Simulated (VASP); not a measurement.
BaTiO3, 5 atoms in the cell. The typed cell holds 5 atoms: a = 4.170 Å, b = 3.952 Å, c = 4.063 Å, α = 86.56°, β = 92.75°, γ = 89.74°.  This cell differs from its parent crystal: strain +0.0937 x Voigt [0, 0, 0, 0, 0, 1].

```yaml
Program: VASP 6.6.1
Task: single point
Functional: PBE
Potentials_or_basis: VASP PAW PBE potentials, release 64 (Ba_sv, Ti_sv, O)
Cutoff: 520 eV
k_mesh: 6 × 6 × 6
Occupations: gaussian, width 0.05 eV
Spin: no spin polarisation
Dipole_correction: no
Further_INCAR_settings: ALGO = Normal; EDIFF = 1e-07; NBANDS = 28
```

Potentials or basis: VASP PAW PBE potentials, release 64 (Ba_sv, Ti_sv, O).

The run is started by

```bash
$ cat potpaw_PBE.64/Ba_sv/POTCAR potpaw_PBE.64/Ti_sv/POTCAR potpaw_PBE.64/O/POTCAR > POTCAR
$ mpirun -np 1 vasp_std > vasp.out
```

Hardware: 1 thread of Oxide Virtual Turin-like Processor (shared host).

Question: Estimate the wall time of this run.

Answer: Wall time 2.2 min on 1 thread of Oxide Virtual Turin-like Processor, with other jobs on the host, peak memory 0.3 GiB. Counts: scf iterations 17, k points 112.
